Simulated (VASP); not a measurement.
# Mg3Zr (P1) in VASP: a series of runs

Runs on Mg3Zr. Level: LDA. Tasks: single point.

Everything below comes from runs of VASP 6.6.1. Logs are shortened: lines on timing, memory, paths and dates and some standing lists are left out, and cuts for length are marked.

## Step 1: The cell of the first run

The typed cell holds 4 atoms: a = 4.883 Å, b = 4.892 Å, c = 4.888 Å, α = 60.10°, β = 60.15°, γ = 60.07°.

## Step 2: Single point, LDA

The input, INCAR:

```
PREC = Accurate
ENCUT = 520
EDIFF = 1E-6
ISMEAR = 0
SIGMA = 0.05
LREAL = F
LASPH = T
NELM = 100
ALGO = Normal
ISIF = 2
LWAVE = F
LCHARG = F
GGA = CA
NBANDS = 17
```

The input, KPOINTS:

```
regular mesh
0
Gamma
  5 5 5
```

The input, POSCAR:

```
Mg3Zr
1.0
   -0.0033626624      3.4497240824      3.4557003366
    3.4590585999     -0.0069496170      3.4592853868
    3.4588713168      3.4531235568     -0.0067614644
Mg Zr
3 1
Direct
    0.0042866073      0.0033414920     -0.0051926500
    0.2544336322      0.2551693929      0.2413545731
    0.7541237125      0.7568952402      0.7441181446
    0.5055662767      0.5044435948      0.4940418889
```

Potentials or basis: VASP PAW LDA potentials, release 64 (Mg, Zr_sv).

On the command line:

```console
cat potpaw_LDA.64/Mg/POTCAR potpaw_LDA.64/Zr_sv/POTCAR > POTCAR
mpirun -np 1 vasp_std > vasp.out
```

OUTCAR:

```text
PREC = Accurate
   ENCUT = 520
   EDIFF = 1E-6
   ISMEAR = 0
   LREAL = F
   LASPH = T
   NELM = 100
   ISIF = 2
   GGA = CA

 ion  position               nearest neighbor table
   1  0.004  0.003  0.995-   3 2.98   2 2.98   2 2.99   3 2.99   2 2.99   3 3.00   2 3.01   3 3.01
                             4 3.45   4 3.45   4 3.46   4 3.46   4 3.46   4 3.47
   2  0.254  0.255  0.241-   1 2.98   4 2.99   4 2.99   1 2.99   1 2.99   4 3.00   4 3.00   1 3.01
                             3 3.45   3 3.45   3 3.46   3 3.46   3 3.47   3 3.48
   3  0.754  0.757  0.744-   1 2.98   4 2.99   1 2.99   4 2.99   1 3.00   4 3.00   4 3.00   1 3.01
                             2 3.45   2 3.45   2 3.46   2 3.46   2 3.47   2 3.48
   4  0.506  0.504  0.494-   2 2.99   3 2.99   2 2.99   3 2.99   3 3.00   3 3.00   2 3.00   2 3.00
                             1 3.45   1 3.45   1 3.46   1 3.46   1 3.46   1 3.47

  LATTYP: Found a triclinic cell.
 ALAT       =     8.4623612536
 B/A-ratio  =     0.5780907645
 C/A-ratio  =     0.5786210704
 COS(alpha) =     0.0000666666
 COS(beta)  =     0.2888009222
 COS(gamma) =     0.8659948526

  Lattice vectors:

 A1 = (  -3.4556959375,  -3.4427744654,  -6.9149857234)
 A2 = (  -3.4590585999,   0.0069496170,  -3.4592853868)
 A3 = (   3.4622339792,   0.0033994744,  -3.4624618010)

Analysis of symmetry for initial positions (statically):
=====================================================================
 Subroutine PRICEL returns:
 Original cell was already a primitive cell.

 Routine SETGRP: Setting up the symmetry group for a
 triclinic supercell.

 Subroutine GETGRP returns: Found  1 space group operations
 (whereof  1 operations were pure point group operations)
 out of a pool of  2 trial point group operations.

The static configuration has the point symmetry C_1 .

Analysis of symmetry for dynamics (positions and initial velocities):
=====================================================================
 Subroutine PRICEL returns:
 Original cell was already a primitive cell.

 Routine SETGRP: Setting up the symmetry group for a
 triclinic supercell.

 Subroutine GETGRP returns: Found  1 space group operations
 (whereof  1 operations were pure point group operations)
 out of a pool of  2 trial point group operations.

The dynamic configuration has the point symmetry C_1 .

 Subroutine INISYM returns: Found  1 space group operations
 (whereof  1 operations are pure point group operations),
 and found     1 'primitive' translations

----------------------------------------------------------------------------------------

                                     Primitive cell

  volume of cell :      82.7574

  direct lattice vectors                    reciprocal lattice vectors
    -0.003362662  3.449724082  3.455700337    -0.144341005  0.144864444  0.144622572
     3.459058600 -0.006949617  3.459285387     0.144473834 -0.144431718  0.144322524
     3.458871317  3.453123557 -0.006761464     0.144489669  0.144580374 -0.144189738

  length of vectors
     4.882875420  4.892012887  4.887524813     0.250470999  0.250124371  0.250142818

  position of ions in fractional coordinates (direct lattice)
     0.004286607  0.003341492  0.994807350
     0.254433632  0.255169393  0.241354573
     0.754123712  0.756895240  0.744118145
     0.505566277  0.504443595  0.494041889

  ion indices of the primitive-cell ions
   primitive index   ion index
                 1           1
                 2           2
                 3           3
                 4           4

----------------------------------------------------------------------------------------

 KPOINTS: regular mesh

Automatic generation of k-mesh.
 Grid dimensions read from file:
 generate k-points for:    5    5    5

 Generating k-lattice:

  Cartesian coordinates                     Fractional coordinates (reciprocal lattice)
    -0.028868201  0.028972889  0.028924514     0.200000000  0.000000000  0.000000000
     0.028894767 -0.028886344  0.028864505     0.000000000  0.200000000  0.000000000
     0.028897934  0.028916075 -0.028837948    -0.000000000  0.000000000  0.200000000

  Length of vectors
     0.050094200  0.050024874  0.050028564

  Shift w.r.t. Gamma in fractional coordinates (k-lattice)
     0.000000000  0.000000000  0.000000000

 Subroutine IBZKPT returns following result:
 ===========================================

 Found     63 irreducible k-points:

 Following reciprocal coordinates:
            Coordinates               Weight
  0.000000  0.000000  0.000000      1.000000
  0.200000  0.000000  0.000000      2.000000
  0.400000  0.000000  0.000000      2.000000
  0.000000  0.200000  0.000000      2.000000
  0.200000  0.200000  0.000000      2.000000
  0.400000  0.200000  0.000000      2.000000
[... 16 lines left out ...]
 -0.200000  0.200000  0.200000      2.000000
  0.000000  0.400000  0.200000      2.000000
 [... further k-points ...]
   k-points           NKPTS =     63   k-points in BZ     NKDIM =     63   number of bands    NBANDS=     17
   number of dos      NEDOS =    301   number of ions     NIONS =      4
   total plane-waves  NPLWV =  46656
   dimension x,y,z NGX =    36 NGY =   36 NGZ =   36
   dimension x,y,z NGXF=    72 NGYF=   72 NGZF=   72
   ions per type =               3   1
   NGX,Y,Z   is equivalent  to a cutoff of  12.26, 12.23, 12.25 a.u.
   NGXF,Y,Z  is equivalent  to a cutoff of  24.51, 24.47, 24.49 a.u.
 SYSTEM =  unknown system
   PREC   = accura    normal or accurate (medium, high low for compatibility)
   ISTART =      0    job   : 0-new  1-cont  2-samecut
   ICHARG =      2    charge: 1-file 2-atom 10-const
   ISPIN  =      1    spin polarized calculation?
   LNONCOLLINEAR =      F non collinear calculations
   LSORBIT =      F    spin-orbit coupling
   LASPH  =      T    aspherical Exc in radial PAW
   ENCUT  =  520.0 eV  38.22 Ry    6.18 a.u.   9.08  9.10  9.09*2*pi/ulx,y,z
   NELM   =    100;   NELMIN=  2; NELMDL= -5     # of ELM steps
   EDIFF  = 0.1E-05   stopping-criterion for ELM
   LREAL  =      F    real-space projection
   EDIFFG = 0.1E-04   stopping-criterion for IOM
   NSW    =      0    number of steps for IOM
   IBRION =     -1    ionic relax: 0-MD 1-quasi-New 2-CG
   NFREE  =      0    steps in history (QN), initial steepest desc. (CG)
   ISIF   =      2    stress and relaxation
   ISYM   =      2    0-nonsym 1-usesym 2-fastsym
   POTIM  = 0.5000    time-step for ionic-motion
   TEBEG  =    0.0;   TEEND  =   0.0 temperature during run
   PSTRESS=    0.0 pullay stress
   NELECT =      18.0000    total number of electrons
   NUPDOWN=      -1.0000    fix difference up-down
   EMIN   =  10.00;   EMAX   =-10.00  energy-range for DOS
   EFERMI =   0.00;   METHOD = LEGACY
   ISMEAR =     0;   SIGMA  =   0.05  broadening in eV -4-tet -1-fermi 0-gaus
   EFERMI_NEDOS =   21; number of points for ismear=-14 and -15
   IALGO  =     38    algorithm
   IMIX   =      4    mixing-type and parameters
     AMIX     =   0.40;   BMIX     =  1.00
     AMIX_MAG =   1.60;   BMIX_MAG =  1.00
  volume/ion in A,a.u.               =      20.69       139.62
  Fermi-wavevector in a.u.,A,eV,Ry     =   0.984532  1.860496 13.188180  0.969304
  Thomas-Fermi vector in A             =   2.115772
   LORBIT       =      0    0 simple, 1 ext, 2 COOP (PROOUT), +10 PAW based schemes
   GGA     = CA    functional components
   LHFCALC =     F    Hartree Fock is set to
   AEXX    =    0.0000 exact exchange contribution
   IVDW    =     0    specifies the selected vdW correction
   LEPSILON=     F    determine dielectric tensor
   LRPA    =     F    only Hartree local field effects (RPA)
 non-spin polarized calculation
 Gauss-broadening in eV      SIGMA  =   0.05
  energy-cutoff  :      520.00
  volume of cell :       82.76
 maximum number of plane-waves:      2240
   NGX = 19   NGY = 19   NGZ = 19

 number of electron      18.0000000 magnetization

 Free energy of the ion-electron system (eV)
  ---------------------------------------------------
  ext. energy  EPLUGINS =         0.00000000
  ---------------------------------------------------
  free energy    TOTEN  =       -14.43490651 eV

  energy without entropy =      -14.43324990  energy(sigma->0) =      -14.43407820

 E-fermi :   4.6368     XC(G=0):  -9.7815

 val. band max:        4.5677104850   @ k =  -0.2000  -0.4000   0.2000
 cond. band min:       4.6616519742   @ k =   0.4000  -0.0000   0.4000
 fundamental gap:      0.0939414892
 Fermi energy:         4.6368475450

 k-point     1 :       0.0000    0.0000    0.0000
  band No.  band energies     occupation
      1     -44.2579      2.00000
      2     -22.4529      2.00000
      3     -22.4518      2.00000
      4     -22.4490      2.00000
      5      -2.2559      2.00000
      6       3.4719      2.00000
[... 9 lines left out ...]
     16      10.1691      0.00000
     17      10.1837      0.00000

 k-point     2 :       0.2000    0.0000    0.0000
  band No.  band energies     occupation
      1     -44.2578      2.00000
      2     -22.4557      2.00000
      3     -22.4533      2.00000
      4     -22.4502      2.00000
      5      -1.8410      2.00000
      6       2.7081      2.00000
[... 9 lines left out ...]
     16       9.2921      0.00000
     17       9.3891      0.00000

 k-point     3 :       0.4000    0.0000    0.0000
  band No.  band energies     occupation
      1     -44.2576      2.00000
      2     -22.4622      2.00000
      3     -22.4543      2.00000
      4     -22.4514      2.00000
      5      -0.6696      2.00000
      6       1.0331      2.00000
[... 392 lines left out ...]
 k-point    23 :      -0.2000    0.2000    0.2000
  band No.  band energies     occupation
      1     -44.2576      2.00000
      2     -22.4608      2.00000
      3     -22.4553      2.00000
      4     -22.4523      2.00000
      5      -0.7946      2.00000
      6       1.8382      2.00000
[... 9 lines left out ...]
     16       9.8531      0.00000
     17      10.3976      0.00000

 k-point    24 :       0.0000    0.4000    0.2000
  band No.  band energies     occupation
      1     -44.2576      2.00000
      2     -22.4608      2.00000
      3     -22.4559      2.00000
      4     -22.4517      2.00000
      5      -0.7944      2.00000
      6       1.8202      2.00000
[... 9 lines left out ...]
     16       9.8387      0.00000
     17      10.4057      0.00000

 [... further k-points ...]

------------------------ aborting loop because EDIFF is reached ----------------------------------------

  FORCE on cell =-STRESS in cart. coord.  units (eV):
  Direction    XX          YY          ZZ          XY          YZ          ZX
  --------------------------------------------------------------------------------------
  -------------------------------------------------------------------------------------
  Total       -0.4577847     -0.4290147     -0.4586471      0.0222105      0.0584590      0.0107075
  in kB       -8.8626739     -8.3056900     -8.8793707      0.4299938      1.1317611      0.2072968
  external PRESSURE =      -8.6825782 kB  Pullay stress =       0.0000000 kB

 VOLUME and BASIS-vectors are now :
 -----------------------------------------------------------------------------
  energy-cutoff  :      520.00
  volume of cell :       82.76
      direct lattice vectors                 reciprocal lattice vectors
    -0.003362662  3.449724082  3.455700337    -0.144341005  0.144864444  0.144622572
     3.459058600 -0.006949617  3.459285387     0.144473834 -0.144431718  0.144322524
     3.458871317  3.453123557 -0.006761464     0.144489669  0.144580374 -0.144189738

 POSITION                                       TOTAL-FORCE (eV/Angst)
 -----------------------------------------------------------------------------------
      3.45245      3.44996      0.01965         0.007429     -0.020848      0.032184
      1.71660      1.70938      1.76032         0.025013      0.056350     -0.007582
      5.18942      5.16579      5.21931        -0.037757      0.018229     -0.027523
      3.45203      3.44655      3.48876         0.005315     -0.053731      0.002921
 -----------------------------------------------------------------------------------
    total drift:                               -0.000016     -0.000017     -0.000040

  FREE ENERGIE OF THE ION-ELECTRON SYSTEM (eV)
  ---------------------------------------------------
  free  energy   TOTEN  =       -14.4349065090 eV

  energy  without entropy=      -14.4332499007  energy(sigma->0) =      -14.43407820
```

Run time: 1.7 min. Hardware: 1 thread of Intel Xeon 8259CL, shared host; peak memory 0.23 GiB.

Results:

```yaml
Free_energy: -14.4349 eV
Pressure: -0.9 GPa
Largest_force: 0.062 eV/Å
Band_gap_on_the_k_mesh: zero (bands 9 and 10 overlap by 0.53 eV)
```

Forces on the atoms (eV/Å):
```
Mg   0.007 -0.021  0.032
Mg   0.025  0.056 -0.008
Mg  -0.038  0.018 -0.028
Zr   0.005 -0.054  0.003
```

[end of part 1 of 2]
